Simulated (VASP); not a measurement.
# La2O3 (P-3m1) in VASP: single point with PBE

Aim: the single point of La2O3 with PBE.

Program: VASP 6.6.1. These are calculated values, not measurements. Logs are shortened: lines on timing, memory, paths and dates and some standing lists are left out, and cuts for length are marked.

## (1) The cell of the first run

Symmetry: P-3m1, No. 164, trigonal system. Conventional cell: a = 3.941 Å, b = 3.941 Å, c = 6.188 Å, α = 90.00°, β = 90.00°, γ = 120.00°. Within 3.1 Å of La (site symmetry 3m) lie 7 O at 2.37 to 2.74 Å. Within 3.6 Å of O (site symmetry -3m) lie 6 La at 2.74 Å and 6 O at 3.16 Å. O (site symmetry 3m) has 4 La at 2.37 to 2.46 Å and 6 O at 2.90 to 3.16 Å within 3.2 Å.

## (2) Single point, PBE

File INCAR:

```
  PREC = Accurate
  ENCUT = 600
  EDIFF = 1E-6
  ISMEAR = 0
  SIGMA = 0.02
  LREAL = False
  LASPH = True
  NELM = 200
  ALGO = Normal
  ISIF = 2
  LWAVE = False
  LCHARG = True
  GGA = PE
  LELF = True
  LVHAR = True
  NBANDS = 28
  GGA_COMPAT = False
  LMAXMIX = 6
```

File KPOINTS:

```
Automatic mesh
0
Gamma
  9 9 4
```

File POSCAR:

```
La2O3
1.0
    3.9405909681      0.0000000000      0.0000000000
   -1.9702954840      3.4126518843      0.0000000000
    0.0000000000      0.0000000000      6.1876273292
La O
2 3
Direct
    0.3333333333      0.6666666667      0.2473650985
    0.6666666667      0.3333333333      0.7526349015
    0.0000000000      0.0000000000      0.0000000000
    0.3333333333      0.6666666667      0.6453149578
    0.6666666667      0.3333333333      0.3546850422
```

Potentials or basis: VASP PAW PBE potentials, release 64 (La, O).

Launch:

```console
cat potpaw_PBE.64/La/POTCAR potpaw_PBE.64/O/POTCAR > POTCAR
mpirun -np 1 vasp_std > vasp.out
```

OUTCAR:

```text
PREC = Accurate
   ENCUT = 600
   EDIFF = 1E-6
   ISMEAR = 0
   LREAL = False
   LASPH = True
   NELM = 200
   ISIF = 2
   GGA = PE

 ion  position               nearest neighbor table
   1  0.333  0.667  0.247-   5 2.37   5 2.37   5 2.37   4 2.46   3 2.74   3 2.74   3 2.74
   2  0.667  0.333  0.753-   4 2.37   4 2.37   4 2.37   5 2.46   3 2.74   3 2.74   3 2.74
   3  0.000  0.000  0.000-   1 2.74   2 2.74   1 2.74   2 2.74   2 2.74   1 2.74
   4  0.333  0.667  0.645-   2 2.37   2 2.37   2 2.37   1 2.46
   5  0.667  0.333  0.355-   1 2.37   1 2.37   1 2.37   2 2.46

  LATTYP: Found a hexagonal cell.
 ALAT       =     3.9405909681
 C/A-ratio  =     1.5702282676

  Lattice vectors:

 A1 = (   3.9405909681,   0.0000000000,   0.0000000000)
 A2 = (  -1.9702954840,   3.4126518843,   0.0000000000)
 A3 = (   0.0000000000,   0.0000000000,   6.1876273292)

Analysis of symmetry for initial positions (statically):
=====================================================================
 Subroutine PRICEL returns:
 Original cell was already a primitive cell.

 Routine SETGRP: Setting up the symmetry group for a
 hexagonal supercell.

 Subroutine GETGRP returns: Found 12 space group operations
 (whereof 12 operations were pure point group operations)
 out of a pool of 24 trial point group operations.

The static configuration has the point symmetry D_3d.

Analysis of symmetry for dynamics (positions and initial velocities):
=====================================================================
 Subroutine PRICEL returns:
 Original cell was already a primitive cell.

 Routine SETGRP: Setting up the symmetry group for a
 hexagonal supercell.

 Subroutine GETGRP returns: Found 12 space group operations
 (whereof 12 operations were pure point group operations)
 out of a pool of 24 trial point group operations.

The dynamic configuration has the point symmetry D_3d.

 Subroutine INISYM returns: Found 12 space group operations
 (whereof 12 operations are pure point group operations),
 and found     1 'primitive' translations

----------------------------------------------------------------------------------------

                                     Primitive cell

  volume of cell :      83.2104

  direct lattice vectors                    reciprocal lattice vectors
     3.940590968  0.000000000  0.000000000     0.253769043  0.146513625  0.000000000
    -1.970295484  3.412651884  0.000000000     0.000000000  0.293027251  0.000000000
     0.000000000  0.000000000  6.187627329     0.000000000  0.000000000  0.161612836

  length of vectors
     3.940590968  3.940590968  6.187627329     0.293027251  0.293027251  0.161612836

  position of ions in fractional coordinates (direct lattice)
     0.333333333  0.666666667  0.247365098
     0.666666667  0.333333333  0.752634902
     0.000000000  0.000000000  0.000000000
     0.333333333  0.666666667  0.645314958
     0.666666667  0.333333333  0.354685042

  ion indices of the primitive-cell ions
   primitive index   ion index
                 1           1
                 2           2
                 3           3
                 4           4
                 5           5

----------------------------------------------------------------------------------------

 KPOINTS: Automatic mesh

Automatic generation of k-mesh.
 Grid dimensions read from file:
 generate k-points for:    9    9    4

 Generating k-lattice:

  Cartesian coordinates                     Fractional coordinates (reciprocal lattice)
     0.028196560  0.016279292  0.000000000     0.111111111  0.000000000  0.000000000
     0.000000000  0.032558583  0.000000000     0.000000000  0.111111111  0.000000000
     0.000000000  0.000000000  0.040403209     0.000000000  0.000000000  0.250000000

  Length of vectors
     0.032558583  0.032558583  0.040403209

  Shift w.r.t. Gamma in fractional coordinates (k-lattice)
     0.000000000  0.000000000  0.000000000

 Subroutine IBZKPT returns following result:
 ===========================================

 Found     43 irreducible k-points:

 Following reciprocal coordinates:
            Coordinates               Weight
  0.000000  0.000000  0.000000      1.000000
  0.111111 -0.000000  0.000000      6.000000
  0.222222  0.000000  0.000000      6.000000
  0.333333  0.000000  0.000000      6.000000
  0.444444  0.000000  0.000000      6.000000
  0.111111  0.111111  0.000000      6.000000
[... 16 lines left out ...]
  0.222222  0.111111  0.250000     12.000000
 -0.111111  0.333333  0.250000     12.000000
 [... further k-points ...]
   k-points           NKPTS =     43   k-points in BZ     NKDIM =     43   number of bands    NBANDS=     28
   number of dos      NEDOS =    301   number of ions     NIONS =      5
   total plane-waves  NPLWV =  51200
   dimension x,y,z NGX =    32 NGY =   32 NGZ =   50
   dimension x,y,z NGXF=    64 NGYF=   64 NGZF=  100
   ions per type =               2   3
   NGX,Y,Z   is equivalent  to a cutoff of  13.50, 13.50, 13.43 a.u.
   NGXF,Y,Z  is equivalent  to a cutoff of  27.00, 27.00, 26.87 a.u.
 SYSTEM =  unknown system
   PREC   = accura    normal or accurate (medium, high low for compatibility)
   ISTART =      0    job   : 0-new  1-cont  2-samecut
   ICHARG =      2    charge: 1-file 2-atom 10-const
   ISPIN  =      1    spin polarized calculation?
   LNONCOLLINEAR =      F non collinear calculations
   LSORBIT =      F    spin-orbit coupling
   LASPH  =      T    aspherical Exc in radial PAW
   ENCUT  =  600.0 eV  44.10 Ry    6.64 a.u.   7.87  7.87 12.36*2*pi/ulx,y,z
   NELM   =    200;   NELMIN=  2; NELMDL= -5     # of ELM steps
   EDIFF  = 0.1E-05   stopping-criterion for ELM
   LREAL  =      F    real-space projection
   EDIFFG = 0.1E-04   stopping-criterion for IOM
   NSW    =      0    number of steps for IOM
   IBRION =     -1    ionic relax: 0-MD 1-quasi-New 2-CG
   NFREE  =      0    steps in history (QN), initial steepest desc. (CG)
   ISIF   =      2    stress and relaxation
   ISYM   =      2    0-nonsym 1-usesym 2-fastsym
   POTIM  = 0.5000    time-step for ionic-motion
   TEBEG  =    0.0;   TEEND  =   0.0 temperature during run
   PSTRESS=    0.0 pullay stress
   NELECT =      40.0000    total number of electrons
   NUPDOWN=      -1.0000    fix difference up-down
   EMIN   =  10.00;   EMAX   =-10.00  energy-range for DOS
   EFERMI =   0.00;   METHOD = LEGACY
   ISMEAR =     0;   SIGMA  =   0.02  broadening in eV -4-tet -1-fermi 0-gaus
   EFERMI_NEDOS =   21; number of points for ismear=-14 and -15
   IALGO  =     38    algorithm
   IMIX   =      4    mixing-type and parameters
     AMIX     =   0.40;   BMIX     =  1.00
     AMIX_MAG =   1.60;   BMIX_MAG =  1.00
  volume/ion in A,a.u.               =      16.64       112.31
  Fermi-wavevector in a.u.,A,eV,Ry     =   1.282436  2.423452 22.376710  1.644642
  Thomas-Fermi vector in A             =   2.414748
   LORBIT       =      0    0 simple, 1 ext, 2 COOP (PROOUT), +10 PAW based schemes
   GGA     = PE    functional components
   LHFCALC =     F    Hartree Fock is set to
   AEXX    =    0.0000 exact exchange contribution
   IVDW    =     0    specifies the selected vdW correction
   LEPSILON=     F    determine dielectric tensor
   LRPA    =     F    only Hartree local field effects (RPA)
 non-spin polarized calculation
 Gauss-broadening in eV      SIGMA  =   0.02
  energy-cutoff  :      600.00
  volume of cell :       83.21
 maximum number of plane-waves:      2802
   NGX = 15   NGY = 15   NGZ = 25

 number of electron      40.0000000 magnetization

 Free energy of the ion-electron system (eV)
  ---------------------------------------------------
  ext. energy  EPLUGINS =         0.00000000
  ---------------------------------------------------
  free energy    TOTEN  =       -41.83280074 eV

  energy without entropy =      -41.83280074  energy(sigma->0) =      -41.83280074

 E-fermi :   5.9800     XC(G=0): -10.3852

 val. band max:        5.7887978062   @ k =   0.4444   0.0000   0.5000
 cond. band min:       9.6665365138   @ k =   0.3333   0.3333   0.0000
 fundamental gap:      3.8777387076
 Fermi energy:         5.9799830386

 k-point     1 :       0.0000    0.0000    0.0000
  band No.  band energies     occupation
      1     -24.0592      2.00000
      2     -23.8404      2.00000
      3     -11.0753      2.00000
      4      -9.8492      2.00000
      5      -9.3915      2.00000
      6      -7.5225      2.00000
[... 20 lines left out ...]
     27      11.1078      0.00000
     28      11.3008      0.00000

 k-point     2 :       0.1111   -0.0000    0.0000
  band No.  band energies     occupation
      1     -24.0392      2.00000
      2     -23.8317      2.00000
      3     -11.0771      2.00000
      4     -10.0777      2.00000
      5      -9.5561      2.00000
      6      -7.5698      2.00000
[... 20 lines left out ...]
     27      11.1915      0.00000
     28      11.3313      0.00000

 k-point     3 :       0.2222    0.0000    0.0000
  band No.  band energies     occupation
      1     -23.9862      2.00000
      2     -23.8112      2.00000
      3     -11.1365      2.00000
      4     -10.5592      2.00000
      5      -9.7563      2.00000
      6      -7.6792      2.00000
[... 20 lines left out ...]
     27      11.2234      0.00000
     28      11.2706      0.00000

 k-point     4 :       0.3333    0.0000    0.0000
  band No.  band energies     occupation
      1     -23.9196      2.00000
      2     -23.7928      2.00000
      3     -11.2872      2.00000
      4     -11.0224      2.00000
      5      -9.7082      2.00000
      6      -7.7923      2.00000
[... 578 lines left out ...]
     27      11.1241      0.00000
     28      11.2788      0.00000

 k-point    23 :       0.2222    0.1111    0.2500
  band No.  band energies     occupation
      1     -23.9220      2.00000
      2     -23.8189      2.00000
      3     -11.2680      2.00000
      4     -10.8588      2.00000
      5      -9.7372      2.00000
      6      -7.7821      2.00000
[... 20 lines left out ...]
     27      11.1903      0.00000
     28      11.2419      0.00000

 k-point    24 :      -0.1111    0.3333    0.2500
  band No.  band energies     occupation
      1     -23.9224      2.00000
      2     -23.8185      2.00000
      3     -11.2667      2.00000
      4     -10.9120      2.00000
      5      -9.5966      2.00000
      6      -7.8287      2.00000
[... 20 lines left out ...]
     27      11.1329      0.00000
     28      11.2157      0.00000

 [... further k-points ...]

------------------------ aborting loop because EDIFF is reached ----------------------------------------

  FORCE on cell =-STRESS in cart. coord.  units (eV):
  Direction    XX          YY          ZZ          XY          YZ          ZX
  --------------------------------------------------------------------------------------
  -------------------------------------------------------------------------------------
  Total       -0.2310989     -0.2310989     -0.1916130     -0.0000000     -0.0000000      0.0000000
  in kB       -4.4497017     -4.4497017     -3.6894201     -0.0000000     -0.0000000      0.0000000
  external PRESSURE =      -4.1962745 kB  Pullay stress =       0.0000000 kB

 VOLUME and BASIS-vectors are now :
 -----------------------------------------------------------------------------
  energy-cutoff  :      600.00
  volume of cell :       83.21
      direct lattice vectors                 reciprocal lattice vectors
     3.940590968  0.000000000  0.000000000     0.253769043  0.146513625  0.000000000
    -1.970295484  3.412651884  0.000000000     0.000000000  0.293027251  0.000000000
     0.000000000  0.000000000  6.187627329     0.000000000  0.000000000  0.161612836

 POSITION                                       TOTAL-FORCE (eV/Angst)
 -----------------------------------------------------------------------------------
     -0.00000      2.27510      1.53060        -0.000000     -0.000000      0.015834
      1.97030      1.13755      4.65702         0.000000      0.000000     -0.015834
      0.00000      0.00000      0.00000        -0.000000      0.000000     -0.000000
     -0.00000      2.27510      3.99297        -0.000000     -0.000000      0.004804
      1.97030      1.13755      2.19466         0.000000      0.000000     -0.004804
 -----------------------------------------------------------------------------------
    total drift:                               -0.000000      0.000000      0.000000

  FREE ENERGIE OF THE ION-ELECTRON SYSTEM (eV)
  ---------------------------------------------------
  free  energy   TOTEN  =       -41.8328007431 eV

  energy  without entropy=      -41.8328007431  energy(sigma->0) =      -41.83280074
```

It took 2.5 min on 1 thread of Intel Xeon (Emerald Rapids), shared host; peak memory 0.3 GiB.

What came out:

| Quantity | Value |
| --- | --- |
| Free energy | -41.8328 eV |
| Pressure | -0.4 GPa |
| Largest force | 0.016 eV/Å |
| Band gap on the k mesh | 3.88 eV (least direct gap 3.98 eV) |

Forces on the atoms (eV/Å):
```
La   0.000  0.000  0.016
La   0.000  0.000 -0.016
O    0.000  0.000  0.000
O    0.000  0.000  0.005
O    0.000  0.000 -0.005
```

Caveat: spin-orbit coupling is left out, which moves the levels of the heavy elements.
